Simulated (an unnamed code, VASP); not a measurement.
**TiH3Br: VASP beside the unnamed code**

```
Ti H Br
1.0
     5.70190    0.00000    0.00000
    -2.85095    4.93799    0.00000
     0.00000    0.00000    4.69125
Ti H Br
2 6 2
Direct
  0.00000 0.00000 0.50000
  0.00000 0.00000 0.00000
  0.84609 0.69217 0.75000
  0.30783 0.15391 0.75000
  0.15391 0.84609 0.25000
  0.84609 0.15391 0.75000
  0.69217 0.84609 0.25000
  0.15391 0.30783 0.25000
  0.66667 0.33333 0.25000
  0.33333 0.66667 0.75000
```

Change from the starting cell: species swapped into the CsCuCl3 type (P6_3/mmc, No. 194).

Alike in both runs: task single point; functional PBE; k mesh 6 × 6 × 4; occupations gaussian, width 0.1 eV; collinear spin.

|  | VASP | unnamed code |
| --- | --- | --- |
| version | VASP 6.6.1 | unnamed code |
| potentials or method | VASP PAW PBE potentials, release 64 (Ti_sv, H, Br) | scalar-relativistic, plane waves, PAW |
| plane-wave cutoff (eV) | 520 | 420 |
| valence electrons in the cell | 44 | 44 |

```csv
,VASP,unnamed code,unnamed code less VASP
gap on the k mesh at the Fermi level (eV),none,none,-
pressure (GPa),0.9,1.0,+0.09
"traceless stress, the component that is largest in VASP (GPa)",16.93,16.95,+0.022
rms of the force components (eV/Å),0.329,0.330,+0.0011
net moment per atom (μB),0.00,0.00,0.000
```

Atom by atom the forces differ by 0.001 eV/Å (rms over components). A gap of «none» marks a metal or a gap that the smearing closes. With one functional, cell and mesh, what is left measures potentials, basis and numerics. The unnamed code's warnings: seeded moment not kept.

Time and hardware:

|  | VASP | unnamed code |
| --- | --- | --- |
| wall time | not given | 18 s |
| run on | 1 core | 1 thread |
| processor | Intel Xeon 6975P-C (Granite Rapids) | Intel Xeon Platinum 8488C (Sapphire Rapids) |
| launch command | `mpirun -np 1 vasp_std > vasp.out` | `dft run input.yaml --threads 1 --pin off --max-ram 2560MiB --backend cpu --events-out ev --progress --plain --runs-dir out` |

Each time is that of a single run on a host shared with other jobs, which can slow it. A run may also have computed things that aren't shown. The unnamed code was a development build.
